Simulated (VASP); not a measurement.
# Li (P6_3/mmc) in VASP: relaxation of cell and atoms with r2SCAN

Aim: the relaxation of cell and atoms of Li with r2SCAN.

Program: VASP 6.6.1. These are calculated values, not measurements. Logs are shortened: lines on timing, memory, paths and dates and some standing lists are left out, and cuts for length are marked.

## Step 1: The cell of the first run

The structure is hexagonal, space group P6_3/mmc (No. 194). Conventional cell: a = 2.237 Å, b = 2.237 Å, c = 7.413 Å, α = 90.00°, β = 90.00°, γ = 120.00°. Within 3.0 Å of Li (site symmetry -3m) lie 12 Li at 2.24 to 2.26 Å. Within 3.0 Å of Li (site symmetry -6m2) lie 12 Li at 2.24 to 2.26 Å.

This isn't the form of Li at room conditions, which is bcc.

## Step 2: Relaxation of cell and atoms, r2SCAN, target pressure 90 GPa, at which the enthalpy is minimised

POSCAR reads:

```
Li
1.0
    2.2365813975      0.0000000000      0.0000000000
   -1.1182906987      1.9369363079      0.0000000000
    0.0000000000      0.0000000000      7.4132897980
Li
4
Direct
    0.0000000000      0.0000000000      0.0000000000
    0.3333333333      0.6666666667      0.2500000000
    0.0000000000      0.0000000000      0.5000000000
    0.6666666667      0.3333333333      0.7500000000
```

INCAR.step1 reads:

```
PREC     = Accurate       # precision mode
ENCUT    = 600            # plane-wave cutoff, eV
ISMEAR   = 0              # smearing method
SIGMA    = 0.1            # smearing width, eV
LREAL    = False          # projectors in reciprocal space
LASPH    = True           # aspherical terms in the spheres
NELM     = 80             # most SCF steps
GGA      = PE             # functional
ALGO     = Normal         # electronic algorithm
EDIFF    = 1E-4           # SCF threshold, eV
LWAVE    = True           # write WAVECAR
LCHARG   = False          # write CHGCAR
```

INCAR.step2 reads:

```
PREC     = Accurate       # precision mode
ENCUT    = 600            # plane-wave cutoff, eV
EDIFF    = 1E-6           # SCF threshold, eV
ISMEAR   = 0              # smearing method
SIGMA    = 0.1            # smearing width, eV
LREAL    = False          # projectors in reciprocal space
LASPH    = True           # aspherical terms in the spheres
NELM     = 80             # most SCF steps
ALGO     = Normal         # electronic algorithm
ISIF     = 3              # what is computed and relaxed
LWAVE    = False          # write WAVECAR
LCHARG   = False          # write CHGCAR
METAGGA  = R2SCAN         # meta-GGA
LMIXTAU  = True         
IBRION   = 2              # ionic algorithm
NSW      = 70             # ionic steps
EDIFFG   = -0.008         # ionic threshold
PSTRESS  = 900.0        
ISTART   = 1
```

KPOINTS reads:

```
Automatic mesh
0
Gamma
  24 24 6
```

Potentials or basis: VASP PAW PBE potentials, release 64 (Li_sv).

The run is started by

```
cat potpaw_PBE.64/Li_sv/POTCAR > POTCAR
cp INCAR.step1 INCAR
mpirun -np 1 vasp_std > vasp.out
cp INCAR.step2 INCAR
mpirun -np 1 vasp_std > vasp.out
```

OUTCAR:

```text
PREC = Accurate
   ENCUT = 600
   EDIFF = 1E-6
   ISMEAR = 0
   LREAL = False
   LASPH = True
   NELM = 80
   ISIF = 3
   METAGGA = R2SCAN
   IBRION = 2
   NSW = 70
   EDIFFG = -0.008
   PSTRESS = 900.0
   ISTART = 1

 ion  position               nearest neighbor table
   1  0.000  0.000  0.000-   2 2.26   4 2.26   4 2.26   2 2.26   4 2.26   2 2.26
   2  0.333  0.667  0.250-   1 2.26   3 2.26   1 2.26   3 2.26   1 2.26   3 2.26
   3  0.000  0.000  0.500-   2 2.26   4 2.26   4 2.26   2 2.26   4 2.26   2 2.26
   4  0.667  0.333  0.750-   1 2.26   3 2.26   1 2.26   3 2.26   1 2.26   3 2.26

  LATTYP: Found a hexagonal cell.
 ALAT       =     2.2365813975
 C/A-ratio  =     3.3145629335

  Lattice vectors:

 A1 = (   2.2365813975,   0.0000000000,   0.0000000000)
 A2 = (  -1.1182906987,   1.9369363079,   0.0000000000)
 A3 = (   0.0000000000,   0.0000000000,   7.4132897980)

Analysis of symmetry for initial positions (statically):
=====================================================================
 Subroutine PRICEL returns:
 Original cell was already a primitive cell.

 Routine SETGRP: Setting up the symmetry group for a
 hexagonal supercell.

 Subroutine GETGRP returns: Found 24 space group operations
 (whereof 12 operations were pure point group operations)
 out of a pool of 24 trial point group operations.

The static configuration has the point symmetry D_3d.
 The point group associated with its full space group is D_6h.

Analysis of symmetry for dynamics (positions and initial velocities):
=====================================================================
 Subroutine PRICEL returns:
 Original cell was already a primitive cell.

 Routine SETGRP: Setting up the symmetry group for a
 hexagonal supercell.

 Subroutine GETGRP returns: Found 24 space group operations
 (whereof 12 operations were pure point group operations)
 out of a pool of 24 trial point group operations.

The dynamic configuration has the point symmetry D_3d.
 The point group associated with its full space group is D_6h.

 Subroutine INISYM returns: Found 24 space group operations
 (whereof 12 operations are pure point group operations),
 and found     1 'primitive' translations

----------------------------------------------------------------------------------------

                                     Primitive cell

  volume of cell :      32.1152

  direct lattice vectors                    reciprocal lattice vectors
     2.236581398  0.000000000  0.000000000     0.447110935  0.258139619  0.000000000
    -1.118290699  1.936936308  0.000000000     0.000000000  0.516279237  0.000000000
     0.000000000  0.000000000  7.413289798     0.000000000  0.000000000  0.134892878

  length of vectors
[... 119 lines left out ...]
 Gauss-broadening in eV      SIGMA  =   0.10
  energy-cutoff  :      600.00
  volume of cell :       32.12
 maximum number of plane-waves:      1099
 NGX is ok and might be reduce to    18

--------------------------------------- Ionic step        1  -------------------------------------------

 number of electron      12.0000019 magnetization

 Free energy of the ion-electron system (eV)
  ---------------------------------------------------
  ext. energy  EPLUGINS =         0.00000000
  ---------------------------------------------------
  free energy    TOTEN  =        -4.52441919 eV

  energy without entropy =       -4.51851786  energy(sigma->0) =       -4.52146852

------------------------ aborting loop because EDIFF is reached ----------------------------------------

  FORCE on cell =-STRESS in cart. coord.  units (eV):
  Direction    XX          YY          ZZ          XY          YZ          ZX
  --------------------------------------------------------------------------------------
  -------------------------------------------------------------------------------------
  Total       12.8472468     12.8472468     13.1942827      0.0000000      0.0000000      0.0000000
  in kB      640.9285562    640.9285562    658.2416238      0.0000000      0.0000000      0.0000000
  external PRESSURE =    -253.3004213 kB  Pullay stress =     900.0000000 kB
[... 103 lines left out ...]
  energy  without entropy=       -2.5395001374  energy(sigma->0) =       -2.54242739

  enthalpy is  TOTEN    =        13.1530329761 eV   P V=       15.6983876272

[... ionic steps 4 to 7 ...]

--------------------------------------- Ionic step        8  -------------------------------------------

 number of electron      11.9999989 magnetization

------------------------ aborting loop because EDIFF is reached ----------------------------------------
[... 75 lines left out ...]
--------------------------------------- Ionic step       10  -------------------------------------------

 number of electron      11.9999989 magnetization

 Free energy of the ion-electron system (eV)
  ---------------------------------------------------
  ext. energy  EPLUGINS =         0.00000000
  ---------------------------------------------------
  free energy    TOTEN  =        -2.55504563 eV

  energy without entropy =       -2.54850308  energy(sigma->0) =       -2.55177436

 E-fermi :   5.4797     XC(G=0): -10.7512

 val. band max:        5.4735512065   @ k =   0.2083   0.1250   0.3333
 cond. band min:       5.4832492402   @ k =   0.3333   0.1250   0.1667
 fundamental gap:      0.0096980337
 Fermi energy:         5.4796632486

 k-point     1 :       0.0000    0.0000    0.0000
  band No.  band energies     occupation
      1     -42.0771      2.00000
      2     -41.7847      2.00000
      3     -41.7741      2.00000
      4     -41.4751      2.00000
      5       1.3545      2.00000
      6       2.2733      2.00000
      7       2.2738      2.00000
      8       4.0472      2.00000
      9      14.5554      0.00000
     10      22.1108      0.00000
[... 287 lines left out ...]
 k-point    24 :       0.4583    0.0417    0.0000
  band No.  band energies     occupation
      1     -41.3868      2.00000
      2     -41.3066      2.00000
      3     -41.2968      2.00000
      4     -41.2165      2.00000
      5       4.9039      2.00000
      6       6.3245      0.00000
      7       6.5750      0.00000
      8       8.5367      0.00000
      9      14.3323      0.00000
     10      15.2077      0.00000

 [... further k-points ...]

------------------------ aborting loop because EDIFF is reached ----------------------------------------

  FORCE on cell =-STRESS in cart. coord.  units (eV):
  Direction    XX          YY          ZZ          XY          YZ          ZX
  --------------------------------------------------------------------------------------
  -------------------------------------------------------------------------------------
  Total       15.7040653     15.7040653     15.7050835      0.0000000      0.0000000      0.0000000
  in kB      899.9243562    899.9243563    899.9827054      0.0000001      0.0000000      0.0000000
  external PRESSURE =      -0.0561940 kB  Pullay stress =     900.0000000 kB
[... 23 lines left out ...]
  energy  without entropy=       -2.5485030826  energy(sigma->0) =       -2.55177436

  enthalpy is  TOTEN    =        13.1503396549 eV   P V=       15.7053852861

 reached required accuracy - stopping structural energy minimisation
```

OUTCAR.step1:

```text
PREC = Accurate
   ENCUT = 600
   ISMEAR = 0
   LREAL = False
   LASPH = True
[... 543 lines left out ...]
      0.00000      0.00000      0.00000         0.000000     -0.000000      0.000000
     -0.00000      1.29129      1.85332         0.000000      0.000000     -0.000000
      0.00000      0.00000      3.70664        -0.000000     -0.000000      0.000000
      1.11829      0.64565      5.55997        -0.000000     -0.000000      0.000000
 -----------------------------------------------------------------------------------
    total drift:                                0.000000     -0.000000      0.000000

  FREE ENERGIE OF THE ION-ELECTRON SYSTEM (eV)
  ---------------------------------------------------
  free  energy   TOTEN  =        -3.0435737169 eV

  energy  without entropy=       -3.0370867371  energy(sigma->0) =       -3.04033023
```

OSZICAR.step1:

```text
N       E                     dE             d eps       ncg     rms          rms(c)
DAV:   1     0.442483397468E+02    0.44248E+02   -0.61216E+03  4888   0.143E+03
DAV:   2     0.472174568580E+01   -0.39527E+02   -0.37813E+02  5908   0.217E+02
DAV:   3    -0.265451917194E+01   -0.73763E+01   -0.72341E+01  8342   0.687E+01
DAV:   4    -0.284883044992E+01   -0.19431E+00   -0.19384E+00  6128   0.151E+01
DAV:   5    -0.285405566035E+01   -0.52252E-02   -0.52245E-02  7022   0.190E+00    0.316E+00
DAV:   6    -0.296190867731E+01   -0.10785E+00   -0.22297E-02  6564   0.125E+00    0.203E+00
DAV:   7    -0.304330899291E+01   -0.81400E-01   -0.97977E-02  5076   0.275E+00    0.964E-02
DAV:   8    -0.304348294536E+01   -0.17395E-03   -0.32439E-03  6114   0.506E-01    0.629E-02
DAV:   9    -0.304357371686E+01   -0.90771E-04   -0.24870E-04  5486   0.198E-01
   1 F= -.30435737E+01 E0= -.30403302E+01  d E =-.648698E-02
```

Run time: 46 min. Hardware: 1 thread of Intel Xeon 8259CL, shared host; peak memory 0.22 GiB.

What came out:

- Free energy: -2.5550 eV
- Relaxed volume: 6.99 Å³/atom
- Relaxed cell: a = 2.117 Å, b = 2.117 Å, c = 7.205 Å, α = 90.00°, β = 90.00°, γ = 120.00°
- Space group after relaxing (to 0.1 Å): P6_3/mmc (No. 194)
- Energy change on relaxing (the run minimises the enthalpy): +492.3 meV/atom
- Ionic steps: 10
- Pressure after relaxing: 90.0 GPa
- Band gap on the k mesh: zero (bands 6 and 7 overlap by 6.22 eV)

The path:
| step | energy change (eV) | largest force (eV/Å) | pressure (GPa) | volume (Å³) |
| --- | --- | --- | --- | --- |
| 1 | 0.0000 | 0.0000 | 64.67 | 32.12 |
| 2 | 2.8085 | 0.0000 | 101.86 | 26.57 |
| 3 | 1.9791 | 0.0000 | 90.12 | 27.95 |
| 4 | 1.9339 | 0.0000 | 89.44 | 28.03 |
| 5 | 1.9344 | 0.0000 | 89.47 | 28.02 |
| 6 | 1.9388 | 0.0000 | 89.55 | 28.01 |
| 7 | 1.9405 | 0.0000 | 89.57 | 28.01 |
| 8 | 1.9421 | 0.0000 | 89.59 | 28.01 |
| 9 | 2.0165 | 0.0000 | 90.71 | 27.88 |
| 10 | 1.9694 | 0.0000 | 89.99 | 27.96 |

Final structure:
```cif
data_structure
_symmetry_space_group_name_H-M 'P 1'
_symmetry_Int_Tables_number 1
_cell_length_a 2.1167
_cell_length_b 2.1167
_cell_length_c 7.2054
_cell_angle_alpha 90.000
_cell_angle_beta 90.000
_cell_angle_gamma 120.000
_cell_volume 27.96
loop_
_atom_site_label
_atom_site_type_symbol
_atom_site_fract_x
_atom_site_fract_y
_atom_site_fract_z
_atom_site_occupancy
Li1 Li 0.00000 0.00000 0.00000 1
Li2 Li 0.33333 0.66667 0.25000 1
Li3 Li 0.00000 0.00000 0.50000 1
Li4 Li 0.66667 0.33333 0.75000 1
```

Caveat: the cutoff is under 1.25 times the usual one of these potentials, so pressure, stress and relaxed cells hold a basis-set (Pulay) error; the cell is relaxed towards a set pressure, so the run minimises the enthalpy, not the energy; the PAW data sets were made with another functional, which shifts forces and pressure a little.
